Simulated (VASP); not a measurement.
# Cs (Fd-3m) in VASP: single point with PBEsol

Aim: the single point of Cs with PBEsol.

Everything below comes from runs of VASP 6.6.1. Logs are shortened: lines on timing, memory, paths and dates and some standing lists are left out, and cuts for length are marked.

## 1. The cell of the first run

It takes space group Fd-3m (No. 227, cubic). Conventional cell: a = 10.984 Å, b = 10.984 Å, c = 10.984 Å, α = 90.00°, β = 90.00°, γ = 90.00°.

This isn't the form of Cs at room conditions, which is bcc.

## 2. Single point, PBEsol

INCAR

```
ALGO     = Normal         # electronic algorithm
EDIFF    = 1E-6           # SCF threshold, eV
ENCUT    = 500            # plane-wave cutoff, eV
GGA      = PS             # functional
GGA_COMPAT= F            
ISIF     = 2              # what is computed and relaxed
ISMEAR   = 0              # smearing method
LASPH    = T              # aspherical terms in the spheres
LCHARG   = F              # write CHGCAR
LREAL    = F              # projectors in reciprocal space
LWAVE    = F              # write WAVECAR
NBANDS   = 16             # bands
NELM     = 120            # most SCF steps
PREC     = Accurate       # precision mode
SIGMA    = 0.05           # smearing width, eV
```

KPOINTS

```
k-points
0
Gamma
  4 4 4
```

POSCAR

```
Cs
1.0
    0.0000000000      5.4918131814      5.4918131814
    5.4918131814      0.0000000000      5.4918131814
    5.4918131814      5.4918131814      0.0000000000
Cs
2
Direct
    0.0000000000      0.0000000000      0.0000000000
    0.2500000000      0.2500000000      0.2500000000
```

Potentials or basis: VASP PAW PBE potentials, release 64 (Cs_sv).

Command:

```bash
$ cat potpaw_PBE.64/Cs_sv/POTCAR > POTCAR
$ mpirun -np 1 vasp_std > vasp.out
```

OUTCAR:

```text
EDIFF = 1E-6
   ENCUT = 500
   GGA = PS
   ISIF = 2
   ISMEAR = 0
   LASPH = T
   LREAL = F
   NELM = 120
   PREC = Accurate

 ion  position               nearest neighbor table
   1  0.000  0.000  0.000-
   2  0.250  0.250  0.250-

  LATTYP: Found a face centered cubic cell.
 ALAT       =    10.9836263628

  Lattice vectors:

 A1 = (   0.0000000000,   5.4918131814,   5.4918131814)
 A2 = (   5.4918131814,   0.0000000000,   5.4918131814)
 A3 = (   5.4918131814,   5.4918131814,   0.0000000000)

Analysis of symmetry for initial positions (statically):
=====================================================================
 Subroutine PRICEL returns:
 Original cell was already a primitive cell.

 Routine SETGRP: Setting up the symmetry group for a
 face centered cubic supercell.

 Subroutine GETGRP returns: Found 48 space group operations
 (whereof 24 operations were pure point group operations)
 out of a pool of 48 trial point group operations.

The static configuration has the point symmetry T_d .
 The point group associated with its full space group is O_h .

Analysis of symmetry for dynamics (positions and initial velocities):
=====================================================================
 Subroutine PRICEL returns:
 Original cell was already a primitive cell.

 Routine SETGRP: Setting up the symmetry group for a
 face centered cubic supercell.

 Subroutine GETGRP returns: Found 48 space group operations
 (whereof 24 operations were pure point group operations)
 out of a pool of 48 trial point group operations.

The dynamic configuration has the point symmetry T_d .
 The point group associated with its full space group is O_h .

 Subroutine INISYM returns: Found 48 space group operations
 (whereof 24 operations are pure point group operations),
 and found     1 'primitive' translations

----------------------------------------------------------------------------------------

                                     Primitive cell

  volume of cell :     331.2663

  direct lattice vectors                    reciprocal lattice vectors
     0.000000000  5.491813181  5.491813181    -0.091044612  0.091044612  0.091044612
     5.491813181  0.000000000  5.491813181     0.091044612 -0.091044612  0.091044612
     5.491813181  5.491813181  0.000000000     0.091044612  0.091044612 -0.091044612

  length of vectors
     7.766596683  7.766596683  7.766596683     0.157693894  0.157693894  0.157693894

  position of ions in fractional coordinates (direct lattice)
     0.000000000  0.000000000  0.000000000
     0.250000000  0.250000000  0.250000000

  ion indices of the primitive-cell ions
   primitive index   ion index
                 1           1
                 2           2

----------------------------------------------------------------------------------------

 KPOINTS: k-points

Automatic generation of k-mesh.
 Grid dimensions read from file:
 generate k-points for:    4    4    4

 Generating k-lattice:

  Cartesian coordinates                     Fractional coordinates (reciprocal lattice)
    -0.022761153  0.022761153  0.022761153     0.250000000  0.000000000  0.000000000
     0.022761153 -0.022761153  0.022761153     0.000000000  0.250000000  0.000000000
     0.022761153  0.022761153 -0.022761153     0.000000000  0.000000000  0.250000000

  Length of vectors
     0.039423473  0.039423473  0.039423473

  Shift w.r.t. Gamma in fractional coordinates (k-lattice)
     0.000000000  0.000000000  0.000000000

 Subroutine IBZKPT returns following result:
 ===========================================

 Found      8 irreducible k-points:

 Following reciprocal coordinates:
            Coordinates               Weight
  0.000000  0.000000  0.000000      1.000000
  0.250000  0.000000  0.000000      8.000000
  0.500000  0.000000  0.000000      4.000000
  0.250000  0.250000  0.000000      6.000000
  0.500000  0.250000  0.000000     24.000000
 -0.250000  0.250000  0.000000     12.000000
  0.500000  0.500000  0.000000      3.000000
 -0.250000  0.500000  0.250000      6.000000
   k-points           NKPTS =      8   k-points in BZ     NKDIM =      8   number of bands    NBANDS=     16
   number of dos      NEDOS =    301   number of ions     NIONS =      2
   total plane-waves  NPLWV = 216000
   dimension x,y,z NGX =    60 NGY =   60 NGZ =   60
   dimension x,y,z NGXF=   120 NGYF=  120 NGZF=  120
   ions per type =               2
   NGX,Y,Z   is equivalent  to a cutoff of  12.84, 12.84, 12.84 a.u.
   NGXF,Y,Z  is equivalent  to a cutoff of  25.69, 25.69, 25.69 a.u.
 SYSTEM =  unknown system
   PREC   = accura    normal or accurate (medium, high low for compatibility)
   ISTART =      0    job   : 0-new  1-cont  2-samecut
   ICHARG =      2    charge: 1-file 2-atom 10-const
   ISPIN  =      1    spin polarized calculation?
   LNONCOLLINEAR =      F non collinear calculations
   LSORBIT =      F    spin-orbit coupling
   LASPH  =      T    aspherical Exc in radial PAW
   ENCUT  =  500.0 eV  36.75 Ry    6.06 a.u.  14.16 14.16 14.16*2*pi/ulx,y,z
   NELM   =    120;   NELMIN=  2; NELMDL= -5     # of ELM steps
   EDIFF  = 0.1E-05   stopping-criterion for ELM
   LREAL  =      F    real-space projection
   EDIFFG = 0.1E-04   stopping-criterion for IOM
   NSW    =      0    number of steps for IOM
   IBRION =     -1    ionic relax: 0-MD 1-quasi-New 2-CG
   NFREE  =      0    steps in history (QN), initial steepest desc. (CG)
   ISIF   =      2    stress and relaxation
   ISYM   =      2    0-nonsym 1-usesym 2-fastsym
   POTIM  = 0.5000    time-step for ionic-motion
   TEBEG  =    0.0;   TEEND  =   0.0 temperature during run
   PSTRESS=    0.0 pullay stress
   NELECT =      18.0000    total number of electrons
   NUPDOWN=      -1.0000    fix difference up-down
   EMIN   =  10.00;   EMAX   =-10.00  energy-range for DOS
   EFERMI =   0.00;   METHOD = LEGACY
   ISMEAR =     0;   SIGMA  =   0.05  broadening in eV -4-tet -1-fermi 0-gaus
   EFERMI_NEDOS =   21; number of points for ismear=-14 and -15
   IALGO  =     38    algorithm
   IMIX   =      4    mixing-type and parameters
     AMIX     =   0.40;   BMIX     =  1.00
     AMIX_MAG =   1.60;   BMIX_MAG =  1.00
  volume/ion in A,a.u.               =     165.63      1117.75
  Fermi-wavevector in a.u.,A,eV,Ry     =   0.620069  1.171760  5.231241  0.384485
  Thomas-Fermi vector in A             =   1.679090
   LORBIT       =      0    0 simple, 1 ext, 2 COOP (PROOUT), +10 PAW based schemes
   GGA     = PS    functional components
   LHFCALC =     F    Hartree Fock is set to
   AEXX    =    0.0000 exact exchange contribution
   IVDW    =     0    specifies the selected vdW correction
   LEPSILON=     F    determine dielectric tensor
   LRPA    =     F    only Hartree local field effects (RPA)
 non-spin polarized calculation
 Gauss-broadening in eV      SIGMA  =   0.05
  energy-cutoff  :      500.00
  volume of cell :      331.27
 maximum number of plane-waves:      8424
 NGX is ok and might be reduce to    60

 number of electron      17.9999999 magnetization

 Free energy of the ion-electron system (eV)
  ---------------------------------------------------
  ext. energy  EPLUGINS =         0.00000000
  ---------------------------------------------------
  free energy    TOTEN  =        -1.32548461 eV

  energy without entropy =       -1.32300283  energy(sigma->0) =       -1.32424372

 E-fermi :  -0.2165     XC(G=0):  -4.5535

 val. band max:       -0.2586791067   @ k =   0.5000   0.5000   0.0000
 cond. band min:      -0.1349108095   @ k =  -0.2500   0.5000   0.2500
 fundamental gap:      0.1237682972
 Fermi energy:        -0.2164805017

 k-point     1 :       0.0000    0.0000    0.0000
  band No.  band energies     occupation
      1     -24.6473      2.00000
      2     -24.6220      2.00000
      3     -11.4803      2.00000
      4     -11.4803      2.00000
      5     -11.4803      2.00000
      6     -11.3496      2.00000
      7     -11.3496      2.00000
      8     -11.3496      2.00000
      9      -1.6821      2.00000
     10       1.0333      0.00000
     11       1.0333      0.00000
     12       1.0940      0.00000
     13       1.0940      0.00000
     14       1.0940      0.00000
     15       1.5099      0.00000
     16       1.5099      0.00000

 k-point     2 :       0.2500    0.0000    0.0000
  band No.  band energies     occupation
      1     -24.6447      2.00000
      2     -24.6246      2.00000
      3     -11.4875      2.00000
      4     -11.4875      2.00000
      5     -11.4786      2.00000
      6     -11.3529      2.00000
      7     -11.3423      2.00000
      8     -11.3423      2.00000
      9      -1.4013      2.00000
     10       0.5485      0.00000
     11       0.8679      0.00000
     12       0.8679      0.00000
     13       1.1043      0.00000
     14       1.3352      0.00000
     15       1.3352      0.00000
     16       1.5721      0.00000

 k-point     3 :       0.5000    0.0000    0.0000
  band No.  band energies     occupation
      1     -24.6410      2.00000
      2     -24.6283      2.00000
      3     -11.4940      2.00000
      4     -11.4940      2.00000
      5     -11.4769      2.00000
      6     -11.3560      2.00000
      7     -11.3357      2.00000
      8     -11.3357      2.00000
      9      -0.8520      2.00000
     10      -0.2604      1.78584
     11       0.8225      0.00000
     12       0.8225      0.00000
     13       1.0067      0.00000
     14       1.3500      0.00000
     15       1.3500      0.00000
     16       1.8232      0.00000

 k-point     4 :       0.2500    0.2500    0.0000
  band No.  band energies     occupation
      1     -24.6436      2.00000
      2     -24.6257      2.00000
      3     -11.4952      2.00000
      4     -11.4952      2.00000
      5     -11.4621      2.00000
      6     -11.3699      2.00000
      7     -11.3345      2.00000
      8     -11.3345      2.00000
      9      -1.3007      2.00000
     10       0.5013      0.00000
     11       0.8084      0.00000
     12       0.9590      0.00000
     13       1.1703      0.00000
     14       1.1703      0.00000
     15       1.2848      0.00000
     16       1.5017      0.00000

 k-point     5 :       0.5000    0.2500    0.0000
  band No.  band energies     occupation
      1     -24.6392      2.00000
      2     -24.6302      2.00000
      3     -11.5064      2.00000
      4     -11.5012      2.00000
      5     -11.4474      2.00000
      6     -11.3854      2.00000
      7     -11.3285      2.00000
      8     -11.3239      2.00000
      9      -0.7249      2.00000
     10      -0.0080      0.00000
     11       0.4162      0.00000
     12       0.6015      0.00000
     13       1.0205      0.00000
     14       1.3715      0.00000
     15       1.3972      0.00000
     16       1.7430      0.00000

 k-point     6 :      -0.2500    0.2500    0.0000
  band No.  band energies     occupation
      1     -24.6410      2.00000
      2     -24.6283      2.00000
      3     -11.5050      2.00000
      4     -11.4940      2.00000
      5     -11.4592      2.00000
      6     -11.3730      2.00000
      7     -11.3357      2.00000
      8     -11.3255      2.00000
      9      -0.9675      2.00000
     10       0.2822      0.00000
     11       0.3355      0.00000
     12       0.8296      0.00000
     13       0.8976      0.00000
     14       1.3712      0.00000
     15       1.4339      0.00000
     16       1.6353      0.00000

 k-point     7 :       0.5000    0.5000    0.0000
  band No.  band energies     occupation
      1     -24.6347      2.00000
      2     -24.6347      2.00000
      3     -11.5078      2.00000
      4     -11.5078      2.00000
      5     -11.4170      2.00000
      6     -11.4170      2.00000
      7     -11.3218      2.00000
      8     -11.3218      2.00000
      9      -0.2587      1.76735
     10      -0.2587      1.76735
     11       0.3280      0.00000
     12       0.3280      0.00000
     13       1.2683      0.00000
     14       1.2683      0.00000
     15       1.5033      0.00000
     16       1.5033      0.00000

 k-point     8 :      -0.2500    0.5000    0.2500
  band No.  band energies     occupation
      1     -24.6347      2.00000
      2     -24.6347      2.00000
      3     -11.5081      2.00000
      4     -11.5081      2.00000
      5     -11.4165      2.00000
      6     -11.4165      2.00000
      7     -11.3220      2.00000
      8     -11.3220      2.00000
      9      -0.1349      0.02105
     10      -0.1349      0.02105
     11       0.1158      0.00000
     12       0.1158      0.00000
     13       1.3402      0.00000
     14       1.3402      0.00000
     15       1.4362      0.00000
     16       1.4362      0.00000

------------------------ aborting loop because EDIFF is reached ----------------------------------------

  FORCE on cell =-STRESS in cart. coord.  units (eV):
  Direction    XX          YY          ZZ          XY          YZ          ZX
  --------------------------------------------------------------------------------------
  -------------------------------------------------------------------------------------
  Total       -0.0033172     -0.0033172     -0.0033172     -0.0000000     -0.0000000      0.0000000
  in kB       -0.0160438     -0.0160438     -0.0160438     -0.0000000     -0.0000000      0.0000000
  external PRESSURE =      -0.0160438 kB  Pullay stress =       0.0000000 kB

 VOLUME and BASIS-vectors are now :
 -----------------------------------------------------------------------------
  energy-cutoff  :      500.00
  volume of cell :      331.27
      direct lattice vectors                 reciprocal lattice vectors
     0.000000000  5.491813181  5.491813181    -0.091044612  0.091044612  0.091044612
     5.491813181  0.000000000  5.491813181     0.091044612 -0.091044612  0.091044612
     5.491813181  5.491813181  0.000000000     0.091044612  0.091044612 -0.091044612

 POSITION                                       TOTAL-FORCE (eV/Angst)
 -----------------------------------------------------------------------------------
      0.00000      0.00000      0.00000         0.000000      0.000000      0.000000
      2.74591      2.74591      2.74591        -0.000000     -0.000000     -0.000000
 -----------------------------------------------------------------------------------
    total drift:                                0.000000     -0.000000     -0.000000

  FREE ENERGIE OF THE ION-ELECTRON SYSTEM (eV)
  ---------------------------------------------------
  free  energy   TOTEN  =        -1.3254846062 eV

  energy  without entropy=       -1.3230028299  energy(sigma->0) =       -1.32424372
```

Run time: 45 s. Hardware: 1 thread of Intel Xeon (Emerald Rapids), shared host; peak memory 0.46 GiB.

What came out:

```yaml
Free_energy: -1.3255 eV
Pressure: 0.0 GPa
Band_gap_on_the_k_mesh: zero (bands 9 and 10 overlap by 0.13 eV)
```

Levels at points of the mesh, in eV from the Fermi level:
```csv
k point,band 6,band 7,band 8,band 9,band 10,band 11,band 12,band 13
"(0.00, 0.00, 0.00)",-11.13,-11.13,-11.13,-1.47,1.25,1.25,1.31,1.31
"(0.50, 0.00, 0.00)",-11.14,-11.12,-11.12,-0.64,-0.04,1.04,1.04,1.22
"(0.50, 0.50, 0.00)",-11.20,-11.11,-11.11,-0.04,-0.04,0.54,0.54,1.48
```

Caveat: the PAW data sets were made with another functional, which shifts forces and pressure a little; spin-orbit coupling is left out, which moves the levels of the heavy elements.

The gap in the log of VASP goes by the Fermi energy; the results here count the filled bands.